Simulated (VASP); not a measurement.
# InBiSe4 (I4/mmm) in VASP: single point with PBE

Aim: the single point of InBiSe4 with PBE.

Program: VASP 6.6.1. These are calculated values, not measurements. Logs are shortened: lines on timing, memory, paths and dates and some standing lists are left out, and cuts for length are marked.

## 1. The cell of the first run

The structure is tetragonal, space group I4/mmm (No. 139). The conventional cell has a = 7.847 Å, b = 7.847 Å, c = 7.364 Å, α = 90.00°, β = 90.00°, γ = 90.00°. In (site symmetry 4/mmm) has 2 Bi at 3.68 Å and 16 Se at 4.10 to 4.59 Å within 4.8 Å. Bi (site symmetry 4/mmm) has 4 Se at 2.74 Å and 2 In at 3.68 Å within 3.7 Å. Within 3.1 Å of Se (site symmetry m2m) lie 1 Se at 2.37 Å and 1 Bi at 2.74 Å.

The cell was generated, and may not be a known phase.

## 2. Single point, PBE

INCAR

```
PREC = Accurate ; ENCUT = 500
EDIFF = 1E-6 ; ISMEAR = 0
SIGMA = 0.15 ; LREAL = F
LASPH = T ; NELM = 120
ALGO = Normal ; ISIF = 2
LWAVE = F ; LCHARG = T
GGA = PE ; LELF = T
LVHAR = T ; NBANDS = 35
GGA_COMPAT = F
```

KPOINTS

```
Automatic mesh
0
Gamma
  3 3 3
```

POSCAR

```
InBiSe4
1.0
   -3.9232708133      3.9232708133      3.6821163105
    3.9232708133     -3.9232708133      3.6821163105
    3.9232708133      3.9232708133     -3.6821163105
In Bi Se
1 1 4
Direct
    0.0000000000      0.0000000000      0.0000000000
    0.5000000000      0.5000000000      0.0000000000
    0.5000000000      0.1509169901      0.6509169901
    0.5000000000      0.8490830099      0.3490830099
    0.1509169901      0.5000000000      0.6509169901
    0.8490830099      0.5000000000      0.3490830099
```

Potentials or basis: VASP PAW PBE potentials, release 64 (In_d, Bi_d, Se).

Started as:

```
$ cat potpaw_PBE.64/In_d/POTCAR potpaw_PBE.64/Bi_d/POTCAR potpaw_PBE.64/Se/POTCAR > POTCAR
$ mpirun -np 1 vasp_std > vasp.out
```

OUTCAR:

```text
PREC = Accurate
   ENCUT = 500
   EDIFF = 1E-6
   ISMEAR = 0
   LREAL = F
   LASPH = T
   NELM = 120
   ISIF = 2
   GGA = PE

 ion  position               nearest neighbor table
   1  0.000  0.000  0.000-   2 3.68   2 3.68
   2  0.500  0.500  0.000-   3 2.74   4 2.74   5 2.74   6 2.74   1 3.68   1 3.68
   3  0.500  0.151  0.651-   4 2.37   2 2.74
   4  0.500  0.849  0.349-   3 2.37   2 2.74
   5  0.151  0.500  0.651-   6 2.37   2 2.74
   6  0.849  0.500  0.349-   5 2.37   2 2.74

  LATTYP: Found a body centered tetragonal cell.
 ALAT       =     7.8465416266
 C/A-ratio  =     0.9385322823

  Lattice vectors:

 A1 = (  -3.9232708133,   3.9232708133,   3.6821163105)
 A2 = (   3.9232708133,  -3.9232708133,   3.6821163105)
 A3 = (   3.9232708133,   3.9232708133,  -3.6821163105)

Analysis of symmetry for initial positions (statically):
=====================================================================
 Subroutine PRICEL returns:
 Original cell was already a primitive cell.

 Routine SETGRP: Setting up the symmetry group for a
 body centered tetragonal supercell.

 Subroutine GETGRP returns: Found 16 space group operations
 (whereof 16 operations were pure point group operations)
 out of a pool of 16 trial point group operations.

The static configuration has the point symmetry D_4h.

Analysis of symmetry for dynamics (positions and initial velocities):
=====================================================================
 Subroutine PRICEL returns:
 Original cell was already a primitive cell.

 Routine SETGRP: Setting up the symmetry group for a
 body centered tetragonal supercell.

 Subroutine GETGRP returns: Found 16 space group operations
 (whereof 16 operations were pure point group operations)
 out of a pool of 16 trial point group operations.

The dynamic configuration has the point symmetry D_4h.

 Subroutine INISYM returns: Found 16 space group operations
 (whereof 16 operations are pure point group operations),
 and found     1 'primitive' translations

----------------------------------------------------------------------------------------

                                     Primitive cell

  volume of cell :     226.7013

  direct lattice vectors                    reciprocal lattice vectors
    -3.923270813  3.923270813  3.682116311     0.000000000  0.127444682  0.135791474
     3.923270813 -3.923270813  3.682116311     0.127444682  0.000000000  0.135791474
     3.923270813  3.923270813 -3.682116311     0.127444682  0.127444682  0.000000000

  length of vectors
     6.658985529  6.658985529  6.658985529     0.186229620  0.186229620  0.180233997

  position of ions in fractional coordinates (direct lattice)
     0.000000000  0.000000000  0.000000000
     0.500000000  0.500000000  0.000000000
     0.500000000  0.150916990  0.650916990
     0.500000000  0.849083010  0.349083010
     0.150916990  0.500000000  0.650916990
     0.849083010  0.500000000  0.349083010

  ion indices of the primitive-cell ions
   primitive index   ion index
                 1           1
                 2           2
                 3           3
                 4           4
                 5           5
                 6           6

----------------------------------------------------------------------------------------

 KPOINTS: Automatic mesh

Automatic generation of k-mesh.
 Grid dimensions read from file:
 generate k-points for:    3    3    3

 Generating k-lattice:

  Cartesian coordinates                     Fractional coordinates (reciprocal lattice)
     0.000000000  0.042481561  0.045263825     0.333333333  0.000000000 -0.000000000
     0.042481561  0.000000000  0.045263825     0.000000000  0.333333333 -0.000000000
     0.042481561  0.042481561  0.000000000     0.000000000  0.000000000  0.333333333

  Length of vectors
     0.062076540  0.062076540  0.060077999

  Shift w.r.t. Gamma in fractional coordinates (k-lattice)
     0.000000000  0.000000000  0.000000000

 Subroutine IBZKPT returns following result:
 ===========================================

 Found      6 irreducible k-points:

 Following reciprocal coordinates:
            Coordinates               Weight
  0.000000  0.000000  0.000000      1.000000
  0.333333 -0.000000  0.000000      8.000000
  0.333333  0.333333  0.000000      8.000000
 -0.333333  0.333333  0.000000      4.000000
 -0.333333  0.333333  0.333333      4.000000
 -0.333333 -0.333333  0.333333      2.000000
   k-points           NKPTS =      6   k-points in BZ     NKDIM =      6   number of bands    NBANDS=     35
   number of dos      NEDOS =    301   number of ions     NIONS =      6
   total plane-waves  NPLWV = 125000
   dimension x,y,z NGX =    50 NGY =   50 NGZ =   50
   dimension x,y,z NGXF=   100 NGYF=  100 NGZF=  100
   ions per type =               1   1   4
   NGX,Y,Z   is equivalent  to a cutoff of  12.48, 12.48, 12.48 a.u.
   NGXF,Y,Z  is equivalent  to a cutoff of  24.97, 24.97, 24.97 a.u.
 SYSTEM =  unknown system
   PREC   = accura    normal or accurate (medium, high low for compatibility)
   ISTART =      0    job   : 0-new  1-cont  2-samecut
   ICHARG =      2    charge: 1-file 2-atom 10-const
   ISPIN  =      1    spin polarized calculation?
   LNONCOLLINEAR =      F non collinear calculations
   LSORBIT =      F    spin-orbit coupling
   LASPH  =      T    aspherical Exc in radial PAW
   ENCUT  =  500.0 eV  36.75 Ry    6.06 a.u.  12.14 12.14 12.14*2*pi/ulx,y,z
   NELM   =    120;   NELMIN=  2; NELMDL= -5     # of ELM steps
   EDIFF  = 0.1E-05   stopping-criterion for ELM
   LREAL  =      F    real-space projection
   EDIFFG = 0.1E-04   stopping-criterion for IOM
   NSW    =      0    number of steps for IOM
   IBRION =     -1    ionic relax: 0-MD 1-quasi-New 2-CG
   NFREE  =      0    steps in history (QN), initial steepest desc. (CG)
   ISIF   =      2    stress and relaxation
   ISYM   =      2    0-nonsym 1-usesym 2-fastsym
   POTIM  = 0.5000    time-step for ionic-motion
   TEBEG  =    0.0;   TEEND  =   0.0 temperature during run
   PSTRESS=    0.0 pullay stress
   NELECT =      52.0000    total number of electrons
   NUPDOWN=      -1.0000    fix difference up-down
   EMIN   =  10.00;   EMAX   =-10.00  energy-range for DOS
   EFERMI =   0.00;   METHOD = LEGACY
   ISMEAR =     0;   SIGMA  =   0.15  broadening in eV -4-tet -1-fermi 0-gaus
   EFERMI_NEDOS =   21; number of points for ismear=-14 and -15
   IALGO  =     38    algorithm
   IMIX   =      4    mixing-type and parameters
     AMIX     =   0.40;   BMIX     =  1.00
     AMIX_MAG =   1.60;   BMIX_MAG =  1.00
  volume/ion in A,a.u.               =      37.78       254.98
  Fermi-wavevector in a.u.,A,eV,Ry     =   1.002131  1.893753 13.663882  1.004267
  Thomas-Fermi vector in A             =   2.134598
   LORBIT       =      0    0 simple, 1 ext, 2 COOP (PROOUT), +10 PAW based schemes
   GGA     = PE    functional components
   LHFCALC =     F    Hartree Fock is set to
   AEXX    =    0.0000 exact exchange contribution
   IVDW    =     0    specifies the selected vdW correction
   LEPSILON=     F    determine dielectric tensor
   LRPA    =     F    only Hartree local field effects (RPA)
 non-spin polarized calculation
 Gauss-broadening in eV      SIGMA  =   0.15
  energy-cutoff  :      500.00
  volume of cell :      226.70
 maximum number of plane-waves:      5785
 NGX is ok and might be reduce to    50

 number of electron      52.0000007 magnetization

 Free energy of the ion-electron system (eV)
  ---------------------------------------------------
  ext. energy  EPLUGINS =         0.00000000
  ---------------------------------------------------
  free energy    TOTEN  =       -18.33026807 eV

  energy without entropy =      -18.28042500  energy(sigma->0) =      -18.30534653

 E-fermi :   1.7501     XC(G=0):  -7.8677

 val. band max:        1.7348646927   @ k =   0.3333   0.3333   0.0000
 cond. band min:       1.8005641072   @ k =  -0.3333  -0.3333   0.3333
 fundamental gap:      0.0656994145
 Fermi energy:         1.7501440224

 k-point     1 :       0.0000    0.0000    0.0000
  band No.  band energies     occupation
      1     -21.3764      2.00000
      2     -21.3327      2.00000
      3     -21.2840      2.00000
      4     -21.2840      2.00000
      5     -21.2755      2.00000
      6     -13.0962      2.00000
[... 27 lines left out ...]
     34       7.9927      0.00000
     35       7.9927      0.00000

 k-point     2 :       0.3333   -0.0000    0.0000
  band No.  band energies     occupation
      1     -21.3763      2.00000
      2     -21.3325      2.00000
      3     -21.2840      2.00000
      4     -21.2840      2.00000
      5     -21.2755      2.00000
      6     -13.0961      2.00000
[... 27 lines left out ...]
     34       7.4657      0.00000
     35       7.8619      0.00000

 k-point     3 :       0.3333    0.3333    0.0000
  band No.  band energies     occupation
      1     -21.3762      2.00000
      2     -21.3325      2.00000
      3     -21.2840      2.00000
      4     -21.2840      2.00000
      5     -21.2755      2.00000
      6     -13.0957      2.00000
[... 27 lines left out ...]
     34       7.0009      0.00000
     35       7.8242      0.00000

 k-point     4 :      -0.3333    0.3333    0.0000
  band No.  band energies     occupation
      1     -21.3762      2.00000
      2     -21.3326      2.00000
      3     -21.2840      2.00000
      4     -21.2840      2.00000
      5     -21.2755      2.00000
      6     -13.0962      2.00000
[... 27 lines left out ...]
     34       7.0661      0.00000
     35       7.4638      0.00000

 k-point     5 :      -0.3333    0.3333    0.3333
  band No.  band energies     occupation
      1     -21.3764      2.00000
      2     -21.3326      2.00000
      3     -21.2840      2.00000
      4     -21.2840      2.00000
      5     -21.2754      2.00000
      6     -13.0986      2.00000
[... 27 lines left out ...]
     34       7.8093      0.00000
     35       8.0209      0.00000

 k-point     6 :      -0.3333   -0.3333    0.3333
  band No.  band energies     occupation
      1     -21.3765      2.00000
      2     -21.3326      2.00000
      3     -21.2840      2.00000
      4     -21.2840      2.00000
      5     -21.2754      2.00000
      6     -13.0969      2.00000
[... 27 lines left out ...]
     34       7.8090      0.00000
     35       8.4692      0.00000

------------------------ aborting loop because EDIFF is reached ----------------------------------------

  FORCE on cell =-STRESS in cart. coord.  units (eV):
  Direction    XX          YY          ZZ          XY          YZ          ZX
  --------------------------------------------------------------------------------------
  -------------------------------------------------------------------------------------
  Total        0.0587931      0.0587931      0.4117261      0.0000000      0.0000000     -0.0000000
  in kB        0.4155112      0.4155112      2.9098119      0.0000000      0.0000000     -0.0000000
  external PRESSURE =       1.2469448 kB  Pullay stress =       0.0000000 kB

 VOLUME and BASIS-vectors are now :
 -----------------------------------------------------------------------------
  energy-cutoff  :      500.00
  volume of cell :      226.70
      direct lattice vectors                 reciprocal lattice vectors
    -3.923270813  3.923270813  3.682116311     0.000000000  0.127444682  0.135791474
     3.923270813 -3.923270813  3.682116311     0.127444682  0.000000000  0.135791474
     3.923270813  3.923270813 -3.682116311     0.127444682  0.127444682  0.000000000

 POSITION                                       TOTAL-FORCE (eV/Angst)
 -----------------------------------------------------------------------------------
      0.00000      0.00000      0.00000         0.000000     -0.000000      0.000000
      0.00000      0.00000      3.68212         0.000000     -0.000000     -0.000000
      1.18418      3.92327      0.00000         0.074904     -0.000000     -0.000000
      2.73909     -0.00000      3.68212        -0.074904     -0.000000      0.000000
      3.92327      1.18418      0.00000         0.000000      0.074904     -0.000000
     -0.00000      2.73909      3.68212         0.000000     -0.074904      0.000000
 -----------------------------------------------------------------------------------
    total drift:                               -0.000000      0.000000     -0.000000

  FREE ENERGIE OF THE ION-ELECTRON SYSTEM (eV)
  ---------------------------------------------------
  free  energy   TOTEN  =       -18.3302680729 eV

  energy  without entropy=      -18.2804249969  energy(sigma->0) =      -18.30534653
```

Run time: 52 s. Hardware: 1 thread of Intel Xeon 8481C, shared host; peak memory 0.36 GiB.

What came out:

- Free energy: -18.3303 eV
- Pressure: 0.1 GPa
- Largest force: 0.075 eV/Å
- Band gap on the k mesh: zero (bands 26 and 27 overlap by 0.56 eV)

Forces in eV/Å, atoms in the order of the input:
```
In   0.000  0.000  0.000
Bi   0.000  0.000  0.000
Se   0.075  0.000  0.000
Se  -0.075  0.000  0.000
Se   0.000  0.075  0.000
Se   0.000 -0.075  0.000
```

Caveat: the k points lie up to 0.39 Å⁻¹ apart, too coarse for converged energies and pressures of a metal; spin-orbit coupling is left out, which moves the levels of the heavy elements.

The gap in the log of VASP goes by the Fermi energy; the results here count the filled bands.